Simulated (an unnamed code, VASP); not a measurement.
KNb: VASP beside the unnamed code

```
K Nb
1.0
     0.00000    3.14463    3.14463
     3.14463    0.00000    3.14463
     3.14463    3.14463    0.00000
K Nb
1 1
Direct
  0.00000 0.00000 0.00000
  0.75000 0.75000 0.75000
```

Alike in both runs: functional PBE; k mesh 16 × 16 × 16; occupations gaussian, width 0.1 eV; no spin polarisation.

The unnamed code relaxed the structure, and its values are those at the end. VASP's run is a single point on that final structure, the one shown.

```csv
,VASP,unnamed code
version,VASP 6.6.1,unnamed code
potentials or method,"VASP PAW PBE potentials, release 64 (K_sv, Nb_sv)","scalar-relativistic, plane waves, PAW"
plane-wave cutoff (eV),520,420
valence electrons in the cell,22,22
```

The unnamed code gave:

```
gap on the k mesh at the Fermi level (eV) : none
pressure (GPa)                            : 0.0
```

Problem. Which values does VASP return?

Solution. gap on the k mesh at the Fermi level (eV): none; pressure (GPa): 0.2.

A gap of «none» marks a metal or a gap that the smearing closes.

How long it took:

|  | VASP | unnamed code |
| --- | --- | --- |
| wall time | not given | 68 s |
| run on | 1 core | 1 thread |
| processor | Intel Xeon Platinum 8375C (Ice Lake) | Intel Xeon Platinum 8488C (Sapphire Rapids) |
| launch command | `mpirun -np 1 vasp_std > vasp.out` | `dft run input.yaml --threads 1 --pin off --max-ram 2560MiB --backend cpu --events-out ev --progress --plain --runs-dir out` |

Each run was timed once on a host shared with other jobs, which can slow it. The unnamed code's time covers its whole relaxation, of 5 steps. The unnamed code was a development build. These times show the scale of the cost.
